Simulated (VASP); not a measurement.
# Si2W (MoSi2 type) (I4/mmm) in VASP: notebook, part 2 of 3

VASP 6.6.1. The steps go on from the part before.

### Step 3. Single point, PBE

Input file INCAR:

```
PREC     = Accurate       # precision mode
ENCUT    = 520            # plane-wave cutoff, eV
EDIFF    = 1E-6           # SCF threshold, eV
ISMEAR   = -1             # smearing method
SIGMA    = 0.05           # smearing width, eV
LREAL    = False          # projectors in reciprocal space
LASPH    = True           # aspherical terms in the spheres
NELM     = 100            # most SCF steps
ALGO     = Normal         # electronic algorithm
ISIF     = 2              # what is computed and relaxed
LWAVE    = False          # write WAVECAR
LCHARG   = False          # write CHGCAR
GGA      = PE             # functional
NBANDS   = 18             # bands
```

Input file KPOINTS:

```
regular mesh
0
Gamma
  15 15 15
```

Input file POSCAR:

```
Si2W
1.0
   -1.4872024115      1.4872024115      3.6934095888
    1.4872024115     -1.4872024115      3.6934095888
    1.4872024115      1.4872024115     -3.6934095888
W Si
1 2
Direct
    0.0000000000      0.0000000000      0.0000000000
    0.3313780206      0.3313780206      0.0000000000
   -0.3313780206     -0.3313780206      0.0000000000
```

Potentials or basis: VASP PAW PBE potentials, release 64 (W_sv, Si).

Started as:

```sh
$ cat potpaw_PBE.64/W_sv/POTCAR potpaw_PBE.64/Si/POTCAR > POTCAR
$ mpirun -np 1 vasp_std > vasp.out
```

OUTCAR:

```text
PREC = Accurate
   ENCUT = 520
   EDIFF = 1E-6
   ISMEAR = -1
   LREAL = False
   LASPH = True
   NELM = 100
   ISIF = 2
   GGA = PE

 ion  position               nearest neighbor table
   1  0.000  0.000  0.000-   3 2.44   3 2.44   3 2.44   2 2.44   3 2.44   2 2.44   2 2.44   2 2.44
                             2 2.45   3 2.45
   2  0.331  0.331  0.000-   3 2.42   3 2.42   3 2.42   3 2.42   1 2.44   1 2.44   1 2.44   1 2.44
                             1 2.45   3 2.49
   3  0.669  0.669  0.000-   2 2.42   2 2.42   2 2.42   2 2.42   1 2.44   1 2.44   1 2.44   1 2.44
                             1 2.45   2 2.49

  LATTYP: Found a body centered tetragonal cell.
 ALAT       =     2.9744048230
 C/A-ratio  =     2.4834612695

  Lattice vectors:

 A1 = (  -1.4872024115,   1.4872024115,   3.6934095888)
 A2 = (   1.4872024115,  -1.4872024115,   3.6934095888)
 A3 = (   1.4872024115,   1.4872024115,  -3.6934095888)

Analysis of symmetry for initial positions (statically):
=====================================================================
 Subroutine PRICEL returns:
 Original cell was already a primitive cell.

 Routine SETGRP: Setting up the symmetry group for a
 body centered tetragonal supercell.

 Subroutine GETGRP returns: Found 16 space group operations
 (whereof 16 operations were pure point group operations)
 out of a pool of 16 trial point group operations.

The static configuration has the point symmetry D_4h.

Analysis of symmetry for dynamics (positions and initial velocities):
=====================================================================
 Subroutine PRICEL returns:
 Original cell was already a primitive cell.

 Routine SETGRP: Setting up the symmetry group for a
 body centered tetragonal supercell.

 Subroutine GETGRP returns: Found 16 space group operations
 (whereof 16 operations were pure point group operations)
 out of a pool of 16 trial point group operations.

The dynamic configuration has the point symmetry D_4h.

 Subroutine INISYM returns: Found 16 space group operations
 (whereof 16 operations are pure point group operations),
 and found     1 'primitive' translations

----------------------------------------------------------------------------------------

                                     Primitive cell

  volume of cell :      32.6759

  direct lattice vectors                    reciprocal lattice vectors
    -1.487202411  1.487202411  3.693409589     0.000000000  0.336201714  0.135376266
     1.487202411 -1.487202411  3.693409589     0.336201714  0.000000000  0.135376266
     1.487202411  1.487202411 -3.693409589     0.336201714  0.336201714  0.000000000

  length of vectors
     4.250272511  4.250272511  4.250272511     0.362433892  0.362433892  0.475461024

  position of ions in fractional coordinates (direct lattice)
     0.000000000  0.000000000  0.000000000
     0.331378021  0.331378021  0.000000000
     0.668621979  0.668621979  0.000000000

  ion indices of the primitive-cell ions
   primitive index   ion index
                 1           1
                 2           2
                 3           3

----------------------------------------------------------------------------------------

 KPOINTS: regular mesh

Automatic generation of k-mesh.
 Grid dimensions read from file:
 generate k-points for:   15   15   15

 Generating k-lattice:

  Cartesian coordinates                     Fractional coordinates (reciprocal lattice)
     0.000000000  0.022413448  0.009025084     0.066666667 -0.000000000  0.000000000
     0.022413448  0.000000000  0.009025084    -0.000000000  0.066666667  0.000000000
     0.022413448  0.022413448  0.000000000     0.000000000  0.000000000  0.066666667

  Length of vectors
     0.024162259  0.024162259  0.031697402

  Shift w.r.t. Gamma in fractional coordinates (k-lattice)
     0.000000000  0.000000000  0.000000000

 Subroutine IBZKPT returns following result:
 ===========================================

 Found    288 irreducible k-points:

 Following reciprocal coordinates:
            Coordinates               Weight
  0.000000  0.000000  0.000000      1.000000
  0.066667 -0.000000  0.000000      8.000000
  0.133333  0.000000  0.000000      8.000000
  0.200000 -0.000000  0.000000      8.000000
  0.266667  0.000000  0.000000      8.000000
  0.333333 -0.000000  0.000000      8.000000
[... 16 lines left out ...]
  0.133333  0.133333  0.000000      8.000000
  0.200000  0.133333  0.000000     16.000000
 [... further k-points ...]
   k-points           NKPTS =    288   k-points in BZ     NKDIM =    288   number of bands    NBANDS=     18
   number of dos      NEDOS =    301   number of ions     NIONS =      3
   total plane-waves  NPLWV =  32768
   dimension x,y,z NGX =    32 NGY =   32 NGZ =   32
   dimension x,y,z NGXF=    64 NGYF=   64 NGZF=   64
   ions per type =               1   2
   NGX,Y,Z   is equivalent  to a cutoff of  12.52, 12.52, 12.52 a.u.
   NGXF,Y,Z  is equivalent  to a cutoff of  25.03, 25.03, 25.03 a.u.
 SYSTEM =  unknown system
   PREC   = accura    normal or accurate (medium, high low for compatibility)
   ISTART =      0    job   : 0-new  1-cont  2-samecut
   ICHARG =      2    charge: 1-file 2-atom 10-const
   ISPIN  =      1    spin polarized calculation?
   LNONCOLLINEAR =      F non collinear calculations
   LSORBIT =      F    spin-orbit coupling
   LASPH  =      T    aspherical Exc in radial PAW
   ENCUT  =  520.0 eV  38.22 Ry    6.18 a.u.   7.90  7.90  7.90*2*pi/ulx,y,z
   NELM   =    100;   NELMIN=  2; NELMDL= -5     # of ELM steps
   EDIFF  = 0.1E-05   stopping-criterion for ELM
   LREAL  =      F    real-space projection
   EDIFFG = 0.1E-04   stopping-criterion for IOM
   NSW    =      0    number of steps for IOM
   IBRION =     -1    ionic relax: 0-MD 1-quasi-New 2-CG
   NFREE  =      0    steps in history (QN), initial steepest desc. (CG)
   ISIF   =      2    stress and relaxation
   ISYM   =      2    0-nonsym 1-usesym 2-fastsym
   POTIM  = 0.5000    time-step for ionic-motion
   TEBEG  =    0.0;   TEEND  =   0.0 temperature during run
   PSTRESS=    0.0 pullay stress
   NELECT =      22.0000    total number of electrons
   NUPDOWN=      -1.0000    fix difference up-down
   EMIN   =  10.00;   EMAX   =-10.00  energy-range for DOS
   EFERMI =   0.00;   METHOD = LEGACY
   ISMEAR =    -1;   SIGMA  =   0.05  broadening in eV -4-tet -1-fermi 0-gaus
   EFERMI_NEDOS =   21; number of points for ismear=-14 and -15
   IALGO  =     38    algorithm
   IMIX   =      4    mixing-type and parameters
     AMIX     =   0.40;   BMIX     =  1.00
     AMIX_MAG =   1.60;   BMIX_MAG =  1.00
  volume/ion in A,a.u.               =      10.89        73.50
  Fermi-wavevector in a.u.,A,eV,Ry     =   1.434850  2.711473 28.011602  2.058795
  Thomas-Fermi vector in A             =   2.554213
   LORBIT       =      0    0 simple, 1 ext, 2 COOP (PROOUT), +10 PAW based schemes
   GGA     = PE    functional components
   LHFCALC =     F    Hartree Fock is set to
   AEXX    =    0.0000 exact exchange contribution
   IVDW    =     0    specifies the selected vdW correction
   LEPSILON=     F    determine dielectric tensor
   LRPA    =     F    only Hartree local field effects (RPA)
 non-spin polarized calculation
  energy-cutoff  :      520.00
  volume of cell :       32.68
 maximum number of plane-waves:       910
   NGX = 15   NGY = 15   NGZ = 15

 number of electron      22.0000001 magnetization

 Free energy of the ion-electron system (eV)
  ---------------------------------------------------
  ext. energy  EPLUGINS =         0.00000000
  ---------------------------------------------------
  free energy    TOTEN  =       -23.08556750 eV

  energy without entropy =      -23.08406731  energy(sigma->0) =      -23.08481741

 E-fermi :  15.3313     XC(G=0): -13.5822

 val. band max:       15.3093162553   @ k =  -0.4000  -0.4667   0.2667
 cond. band min:      15.4273843354   @ k =  -0.3333  -0.3333   0.2667
 fundamental gap:      0.1180680801
 Fermi energy:        15.3313387621

 k-point     1 :       0.0000    0.0000    0.0000
  band No.  band energies     occupation
      1     -58.1008      2.00000
      2     -22.6639      2.00000
      3     -22.4259      2.00000
      4     -22.4259      2.00000
      5      -0.7043      2.00000
      6       6.9708      2.00000
[... 481 lines left out ...]
      5       0.7565      2.00000
      6       6.8717      2.00000
[... 10 lines left out ...]
     17      22.6750      0.00000
     18      24.2372      0.00000

 [... further k-points ...]

------------------------ aborting loop because EDIFF is reached ----------------------------------------

  FORCE on cell =-STRESS in cart. coord.  units (eV):
  Direction    XX          YY          ZZ          XY          YZ          ZX
  --------------------------------------------------------------------------------------
  -------------------------------------------------------------------------------------
  Total       16.5012082     16.5012082     16.4880274      0.0000000     -0.0000000     -0.0000000
  in kB      809.0934806    809.0934806    808.4471919      0.0000000     -0.0000000     -0.0000000
  external PRESSURE =     808.8780511 kB  Pullay stress =       0.0000000 kB

 VOLUME and BASIS-vectors are now :
 -----------------------------------------------------------------------------
  energy-cutoff  :      520.00
  volume of cell :       32.68
      direct lattice vectors                 reciprocal lattice vectors
    -1.487202411  1.487202411  3.693409589     0.000000000  0.336201714  0.135376266
     1.487202411 -1.487202411  3.693409589     0.336201714  0.000000000  0.135376266
     1.487202411  1.487202411 -3.693409589     0.336201714  0.336201714  0.000000000

 POSITION                                       TOTAL-FORCE (eV/Angst)
 -----------------------------------------------------------------------------------
      0.00000      0.00000      0.00000         0.000000      0.000000     -0.000000
      0.00000      0.00000      2.44783         0.000000      0.000000     -0.020780
      0.00000      0.00000      4.93899        -0.000000     -0.000000      0.020780
 -----------------------------------------------------------------------------------
    total drift:                               -0.000000      0.000000      0.000000

  FREE ENERGIE OF THE ION-ELECTRON SYSTEM (eV)
  ---------------------------------------------------
  free  energy   TOTEN  =       -23.0855675004 eV

  energy  without entropy=      -23.0840673113  energy(sigma->0) =      -23.08481741
```

Wall time 1.8 min (1 thread of AMD EPYC 9R45 (Zen 5), shared host); peak memory 0.27 GiB.

Results:

- Free energy: -23.0856 eV
- Pressure: 80.9 GPa
- Largest force: 0.021 eV/Å
- Band gap on the k mesh: zero (bands 11 and 12 overlap by 1.82 eV)

Forces in eV/Å, atoms in the order of the input:
```
W    0.000  0.000  0.000
Si   0.000  0.000 -0.021
Si   0.000  0.000  0.021
```

Caveat: the cell stands under pressure; spin-orbit coupling is left out, which moves the levels of the heavy elements.

[end of part 2 of 3]

The gap in the log of VASP goes by the Fermi energy; the results here count the filled bands.